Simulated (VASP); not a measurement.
# GeSb2Te4 in VASP: notebook, part 2 of 2

VASP 6.6.1.

## 3. Single point, PBE

INCAR reads:

```
SYSTEM = GeSb2Te4
PREC = Accurate
ENCUT = 410
EDIFF = 1E-6
ISMEAR = -1
SIGMA = 0.0758
LREAL = .FALSE.
LASPH = .TRUE.
NELM = 120
ALGO = Normal
ISIF = 2
LWAVE = .FALSE.
LCHARG = .FALSE.
GGA = PE
ISYM = 0
NBANDS = 88
GGA_COMPAT = .FALSE.
```

KPOINTS reads:

```
Automatic mesh
0
Gamma
  1 1 1
  0.25 0.25 0.25
```

POSCAR reads:

```
GeSb2Te4
1.0
    8.5939450000      0.2310720000     -0.2051290000
    0.2310720000      8.7887650000      0.1461900000
   -0.2051290000      0.1461900000      9.2468640000
Ge Sb Te
3 6 12
Direct
    0.3584869145      0.9274715628      0.0332451082
    0.8436432380      0.8478703459      0.8640498582
    0.6435008541      1.0137265358      0.5019951634
    0.2930093115      0.1651071556      0.4235020318
    0.2594889734      0.6412684887      0.8939894296
    0.7420309565      0.3612221721      0.7556442918
    0.0323337647      0.7674529470      0.6460494765
    0.3833355834      0.5767524055      0.3402115367
    0.8037499651      0.6106328539      0.2220756150
    0.7349844038      0.6429075069      0.5790525271
    0.7319336021      0.1018311068      0.0157190717
    0.5432414146      0.8528839834      0.2711486249
    0.9356992004      0.0944501960      0.6309018244
    0.6294171319      0.2856635876      0.3771337555
    0.9793449457      0.3252438304      0.3651085010
    0.3576705427      0.0756621372      0.7497202893
    0.0629780355      0.7881926386      0.3051690540
    0.5906456284      0.7205256019      0.9182238334
    0.3193190900      0.4919567639      0.6394275342
    0.4004017632      0.3787116478      0.1106347144
    0.9730763216      0.4569271717      0.9878635600
```

Potentials or basis: VASP PAW PBE potentials, release 64 (Ge_d, Sb, Te).

Launch:

```bash
$ cat potpaw_PBE.64/Ge_d/POTCAR potpaw_PBE.64/Sb/POTCAR potpaw_PBE.64/Te/POTCAR > POTCAR
$ mpirun -np 1 vasp_std > vasp.out
```

OUTCAR:

```text
SYSTEM = GeSb2Te4
   PREC = Accurate
   ENCUT = 410
   EDIFF = 1E-6
   ISMEAR = -1
   LREAL = .FALSE.
   LASPH = .TRUE.
   NELM = 120
   ISIF = 2
   GGA = PE
   ISYM = 0

 ion  position               nearest neighbor table
   1  0.358  0.927  0.033-  12 2.70  16 2.89  18 2.89   5 3.01
   2  0.844  0.848  0.864-  18 2.56   7 2.73  11 2.82  13 3.17
   3  0.644  0.014  0.502-  14 2.62  12 2.73  13 2.87   4 3.27
   4  0.293  0.165  0.424-  15 2.99  16 3.11  14 3.18   3 3.27  19 3.56  20 3.58
   5  0.259  0.641  0.894-  19 2.79  18 2.97   1 3.01   7 3.08  21 3.16  20 3.16
   6  0.742  0.361  0.756-  10 2.92  21 3.03  13 3.09  11 3.27  14 3.68
   7  0.032  0.767  0.646-   2 2.73  10 2.88  13 2.95   5 3.08  17 3.18  19 3.37
   8  0.383  0.577  0.340-  20 2.79  12 2.92  19 2.93  14 3.23  17 3.24
   9  0.804  0.611  0.222-  17 2.88  21 2.98  12 3.07  15 3.09  18 3.37  10 3.40  14 3.59
  10  0.735  0.643  0.579-   7 2.88   6 2.92   9 3.40  18 3.50  12 3.63
  11  0.732  0.102  0.016-   2 2.82   6 3.27  12 3.66
  12  0.543  0.853  0.271-   1 2.70   3 2.73   8 2.92   9 3.07  18 3.53  10 3.63  11 3.66
  13  0.936  0.094  0.631-   3 2.87   7 2.95   6 3.09   2 3.17  15 3.19
  14  0.629  0.286  0.377-   3 2.62  15 3.05  20 3.14   4 3.18   8 3.23   9 3.59   6 3.68
  15  0.979  0.325  0.365-   4 2.99  14 3.05   9 3.09  13 3.19  21 3.64
  16  0.358  0.076  0.750-   1 2.89   4 3.11
  17  0.063  0.788  0.305-   9 2.88   7 3.18   8 3.24
  18  0.591  0.721  0.918-   2 2.56   1 2.89   5 2.97   9 3.37  10 3.50  12 3.53
  19  0.319  0.492  0.639-   5 2.79   8 2.93   7 3.37   4 3.56
  20  0.400  0.379  0.111-   8 2.79  14 3.14   5 3.16   4 3.58
  21  0.973  0.457  0.988-   9 2.98   6 3.03   5 3.16  15 3.64

IMPORTANT INFORMATION: All symmetrisations will be switched off!
NOSYMM: (Re-)initialisation of all symmetry stuff for point group C_1.

----------------------------------------------------------------------------------------

                                     Primitive cell

  volume of cell :     697.3561

  direct lattice vectors                    reciprocal lattice vectors
     8.593945000  0.231072000 -0.205129000     0.116507399 -0.003106991  0.002633677
     0.231072000  8.788765000  0.146190000    -0.003106991  0.113894415 -0.001869559
    -0.205129000  0.146190000  9.246864000     0.002633677 -0.001869559  0.108232754

  length of vectors
     8.599497825  8.793017458  9.250294225     0.116578573  0.113952123  0.108280933

  position of ions in fractional coordinates (direct lattice)
     0.358486914  0.927471563  0.033245108
     0.843643238  0.847870346  0.864049858
     0.643500854  0.013726536  0.501995163
     0.293009312  0.165107156  0.423502032
     0.259488973  0.641268489  0.893989430
     0.742030957  0.361222172  0.755644292
[... 13 lines left out ...]
     0.400401763  0.378711648  0.110634714
     0.973076322  0.456927172  0.987863560

  ion indices of the primitive-cell ions
   primitive index   ion index
                 1           1
                 2           2
                 3           3
                 4           4
                 5           5
                 6           6
[... 13 lines left out ...]
                20          20
                21          21

----------------------------------------------------------------------------------------

 KPOINTS: Automatic mesh

Automatic generation of k-mesh.
 Grid dimensions read from file:
 generate k-points for:    1    1    1

 Generating k-lattice:

  Cartesian coordinates                     Fractional coordinates (reciprocal lattice)
     0.116507399 -0.003106991  0.002633677     1.000000000  0.000000000  0.000000000
    -0.003106991  0.113894415 -0.001869559     0.000000000  1.000000000  0.000000000
     0.002633677 -0.001869559  0.108232754    -0.000000000  0.000000000  1.000000000

  Length of vectors
     0.116578573  0.113952123  0.108280933

  Shift w.r.t. Gamma in fractional coordinates (k-lattice)
     0.250000000  0.250000000  0.250000000

 Subroutine IBZKPT returns following result:
 ===========================================

 Found      1 irreducible k-points:

 Following reciprocal coordinates:
            Coordinates               Weight
  0.250000  0.250000  0.250000      2.000000
   k-points           NKPTS =      1   k-points in BZ     NKDIM =      1   number of bands    NBANDS=     88
   number of dos      NEDOS =    301   number of ions     NIONS =     21
   total plane-waves  NPLWV = 230400
   dimension x,y,z NGX =    60 NGY =   60 NGZ =   64
   dimension x,y,z NGXF=   120 NGYF=  120 NGZF=  128
   ions per type =               3   6  12
   NGX,Y,Z   is equivalent  to a cutoff of  11.60, 11.34, 11.50 a.u.
   NGXF,Y,Z  is equivalent  to a cutoff of  23.20, 22.69, 23.00 a.u.
 SYSTEM =  GeSb2Te4
   PREC   = accura    normal or accurate (medium, high low for compatibility)
   ISTART =      0    job   : 0-new  1-cont  2-samecut
   ICHARG =      2    charge: 1-file 2-atom 10-const
   ISPIN  =      1    spin polarized calculation?
   LNONCOLLINEAR =      F non collinear calculations
   LSORBIT =      F    spin-orbit coupling
   LASPH  =      T    aspherical Exc in radial PAW
   ENCUT  =  410.0 eV  30.13 Ry    5.49 a.u.  14.20 14.52 15.27*2*pi/ulx,y,z
   NELM   =    120;   NELMIN=  2; NELMDL= -5     # of ELM steps
   EDIFF  = 0.1E-05   stopping-criterion for ELM
   LREAL  =      F    real-space projection
   EDIFFG = 0.1E-04   stopping-criterion for IOM
   NSW    =      0    number of steps for IOM
   IBRION =     -1    ionic relax: 0-MD 1-quasi-New 2-CG
   NFREE  =      0    steps in history (QN), initial steepest desc. (CG)
   ISIF   =      2    stress and relaxation
   ISYM   =      0    0-nonsym 1-usesym 2-fastsym
   POTIM  = 0.5000    time-step for ionic-motion
   TEBEG  =    0.0;   TEEND  =   0.0 temperature during run
   PSTRESS=    0.0 pullay stress
   NELECT =     144.0000    total number of electrons
   NUPDOWN=      -1.0000    fix difference up-down
   EMIN   =  10.00;   EMAX   =-10.00  energy-range for DOS
   EFERMI =   0.00;   METHOD = LEGACY
   ISMEAR =    -1;   SIGMA  =   0.08  broadening in eV -4-tet -1-fermi 0-gaus
   EFERMI_NEDOS =   21; number of points for ismear=-14 and -15
   IALGO  =     38    algorithm
   IMIX   =      4    mixing-type and parameters
     AMIX     =   0.40;   BMIX     =  1.00
     AMIX_MAG =   1.60;   BMIX_MAG =  1.00
  volume/ion in A,a.u.               =      33.21       224.09
  Fermi-wavevector in a.u.,A,eV,Ry     =   0.967633  1.828562 12.739328  0.936314
  Thomas-Fermi vector in A             =   2.097535
   LORBIT       =      0    0 simple, 1 ext, 2 COOP (PROOUT), +10 PAW based schemes
   GGA     = PE    functional components
   LHFCALC =     F    Hartree Fock is set to
   AEXX    =    0.0000 exact exchange contribution
   IVDW    =     0    specifies the selected vdW correction
   LEPSILON=     F    determine dielectric tensor
   LRPA    =     F    only Hartree local field effects (RPA)
 non-spin polarized calculation
  energy-cutoff  :      410.00
  volume of cell :      697.36
 maximum number of plane-waves:     13144
 NGX is ok and might be reduce to    56

 number of electron     144.0000003 magnetization

 Free energy of the ion-electron system (eV)
  ---------------------------------------------------
  ext. energy  EPLUGINS =         0.00000000
  ---------------------------------------------------
  free energy    TOTEN  =       -70.50563140 eV

  energy without entropy =      -70.21696960  energy(sigma->0) =      -70.36130050

 E-fermi :   5.4350     XC(G=0):  -8.9892

 val. band max:        5.3728745455   @ k =   0.2500   0.2500   0.2500
 cond. band min:       5.5013257225   @ k =   0.2500   0.2500   0.2500
 fundamental gap:      0.1284511770
 Fermi energy:         5.4349564123

 k-point     1 :       0.2500    0.2500    0.2500
  band No.  band energies     occupation
      1     -19.4944      2.00000
      2     -19.4917      2.00000
      3     -19.4875      2.00000
      4     -19.4826      2.00000
      5     -19.4713      2.00000
      6     -19.4665      2.00000
[... 76 lines left out ...]
     83       7.0098      0.00000
     84       7.2191      0.00000
 [bands above 84 left out]

------------------------ aborting loop because EDIFF is reached ----------------------------------------

  FORCE on cell =-STRESS in cart. coord.  units (eV):
  Direction    XX          YY          ZZ          XY          YZ          ZX
  --------------------------------------------------------------------------------------
  -------------------------------------------------------------------------------------
  Total        5.4880595      8.9478115      9.7363194     -2.8285586     -4.0547714     -0.2531747
  in kB       12.6088303     20.5576193     22.3692181     -6.4986205     -9.3158473     -0.5816694
  external PRESSURE =      18.5118892 kB  Pullay stress =       0.0000000 kB

 VOLUME and BASIS-vectors are now :
 -----------------------------------------------------------------------------
  energy-cutoff  :      410.00
  volume of cell :      697.36
      direct lattice vectors                 reciprocal lattice vectors
     8.593945000  0.231072000 -0.205129000     0.116507399 -0.003106991  0.002633677
     0.231072000  8.788765000  0.146190000    -0.003106991  0.113894415 -0.001869559
    -0.205129000  0.146190000  9.246864000     0.002633677 -0.001869559  0.108232754

 POSITION                                       TOTAL-FORCE (eV/Angst)
 -----------------------------------------------------------------------------------
      3.28831      8.23903      0.36946         0.093178      0.100988     -0.649168
      7.26890      7.77299      7.94065         0.108796      1.051721      0.756498
      5.43041      0.34272      4.51189        -0.393175     -0.610786      1.270469
      2.46938      1.58071      3.88010        -0.018248      0.300679      0.558418
      2.19483      5.82661      8.30712        -0.493047     -0.446899      0.851704
      6.30544      3.45663      6.88793         0.235668     -0.225674      0.810793
[... 13 lines left out ...]
      3.50585      3.43710      0.99625        -0.046436     -0.045872     -1.057285
      8.26551      4.38509      9.00183         0.104856     -0.105557     -0.331744
 -----------------------------------------------------------------------------------
    total drift:                                0.001942     -0.000015      0.001029

  FREE ENERGIE OF THE ION-ELECTRON SYSTEM (eV)
  ---------------------------------------------------
  free  energy   TOTEN  =       -70.5056313996 eV

  energy  without entropy=      -70.2169696021  energy(sigma->0) =      -70.36130050
```

It took 2 min on 1 thread of Intel Xeon 8481C, shared host; peak memory 0.49 GiB.

What came out:

* Free energy: -70.5056 eV
* Pressure: 1.9 GPa
* Largest force: 1.463 eV/Å

Forces on the atoms (eV/Å):
```
Ge   0.093  0.101 -0.649
Ge   0.109  1.052  0.756
Ge  -0.393 -0.611  1.270
Sb  -0.018  0.301  0.558
Sb  -0.493 -0.447  0.852
Sb   0.236 -0.226  0.811
Sb   0.360 -0.447 -0.762
Sb  -0.467  0.487  0.363
Sb   0.024 -0.160 -0.079
Te  -0.194  0.016 -0.222
Te  -0.103 -0.037 -0.751
Te   0.386  0.455  0.141
Te   0.229  0.749 -0.136
Te  -0.375  0.230 -0.198
Te   0.302 -0.609  0.421
Te   0.162  0.038 -1.072
Te   0.569  0.186 -0.191
Te  -0.281 -0.494  0.293
Te  -0.203 -0.434 -0.019
Te  -0.046 -0.046 -1.057
Te   0.105 -0.106 -0.332
```

Caveat: the k points lie up to 0.73 Å⁻¹ apart; the atoms stand as in a frame of molecular dynamics; spin-orbit coupling is left out, which moves the levels of the heavy elements.

## 4. Single point, PBE

INCAR reads:

```
SYSTEM = GeSb2Te4
PREC = Accurate
ENCUT = 410
EDIFF = 1E-6
ISMEAR = -1
SIGMA = 0.1362
LREAL = .False.
LASPH = .True.
NELM = 120
ALGO = Normal
ISIF = 2
LWAVE = .False.
LCHARG = .True.
GGA = PE
LELF = .True.
LVHAR = .True.
NBANDS = 88
ISYM = 0
GGA_COMPAT = .False.
```

KPOINTS is that of step 3.

POSCAR reads:

```
GeSb2Te4
1.0
    8.5939450000      0.2310720000     -0.2051290000
    0.2310720000      8.7887650000      0.1461900000
   -0.2051290000      0.1461900000      9.2468640000
Ge Sb Te
3 6 12
Direct
    0.3244736323      0.9125133593      1.0090276686
    0.8247352001      0.8584181086      0.8554535855
    0.6494746867      0.9844883456      0.5192411981
    0.3096977663      0.1510965525      0.4668611097
    0.2556009930      0.6455701014      0.8821865751
    0.7508920111      0.3574549340      0.7490626434
    0.0649602891      0.7800011903      0.6348131502
    0.3605955031      0.5940559967      0.3523423237
    0.8009914834      0.6380540705      0.2305972552
    0.7583440419      0.6617985787      0.5915161098
    0.7319995993      0.0931934569      0.0161980748
    0.5313790973      0.8610772140      0.2516785566
    0.9224682290      0.0925045230      0.6171893248
    0.5961720100      0.2723268464      0.3741137219
   -0.0036083952      0.3319751904      0.3352272036
    0.3565347073      0.0566031754      0.7376825040
    0.0476601204      0.7864742176      0.3075997232
    0.5746542796      0.7218144843      0.9454313590
    0.3355294763      0.4856506168      0.6526533279
    0.4027917654      0.3808260445      0.1011388631
    0.9607047611      0.4470204781      0.9815520682
```

Launch:

```bash
$ cat potpaw_PBE.64/Ge_d/POTCAR potpaw_PBE.64/Sb/POTCAR potpaw_PBE.64/Te/POTCAR > POTCAR
$ mpirun -np 1 vasp_std > vasp.out
```

Run time: 2.5 min. Hardware: 1 thread of Intel Xeon (Emerald Rapids), shared host; peak memory 0.49 GiB.

It converged, with:

```yaml
Free_energy: -69.9928 eV
Pressure: 3.1 GPa
Largest_force: 2.646 eV/Å
```

Forces on the atoms (eV/Å):
```
Ge  -0.091  0.520  0.352
Ge   0.526  0.264  0.242
Ge  -0.639 -0.231  0.279
Sb  -1.073  0.746 -1.907
Sb  -1.178 -0.901  1.478
Sb  -0.084  0.090  0.800
Sb  -0.197 -0.049 -0.216
Sb  -0.284 -0.260 -0.508
Sb  -0.996 -1.796 -0.360
Te  -0.327 -0.402 -0.283
Te  -0.132  0.489 -0.400
Te   0.170  0.746  0.785
Te   0.679  0.770 -0.066
Te  -0.007  0.229 -0.166
Te   0.169 -0.478  0.180
Te   0.568 -0.612  1.138
Te   2.177  1.490 -0.213
Te   0.550 -0.543 -0.528
Te  -0.026 -0.546 -0.765
Te  -0.029  0.445  0.124
Te   0.224  0.030  0.036
```

Stress tensor (GPa, compression positive):
```
 2.55 -0.14 -0.01
-0.14  2.79 -0.24
-0.01 -0.24  4.04
```

Levels at points of the mesh, in eV from the Fermi level:
| k point | band 70 | band 71 | band 72 | band 73 | band 74 | band 75 | band 76 | band 77 |
| --- | --- | --- | --- | --- | --- | --- | --- | --- |
| (0.25, 0.25, 0.25) | -0.33 | -0.16 | -0.08 | 0.00 | 0.22 | 0.45 | 0.65 | 0.75 |

Caveat: the k points lie up to 0.73 Å⁻¹ apart; the atoms stand as in a frame of molecular dynamics; spin-orbit coupling is left out, which moves the levels of the heavy elements.

## 5. Overview

| cell | smearing | pressure (GPa) | largest force (eV/Å) |
| --- | --- | --- | --- |
| as given, atomic positions A | fermi-dirac 0.1896 eV | 3.8 | 4.64 |
| as given, atomic positions B | fermi-dirac 0.0758 eV | 1.9 | 1.46 |
| as given, atomic positions C | fermi-dirac 0.1362 eV | 3.1 | 2.65 |

Alike in all rows: task single point; level PBE; potentials or basis VASP PAW PBE potentials, release 64 (Ge_d, Sb, Te); no spin polarisation; k mesh 1 × 1 × 1, shifted; cutoff (eV) 410.

Caveats: all runs use coarse meshes; the atoms stand as in a frame of molecular dynamics; spin-orbit coupling is left out, which moves the levels of the heavy elements.

Absolute energies hang on the potentials; compare differences alone.
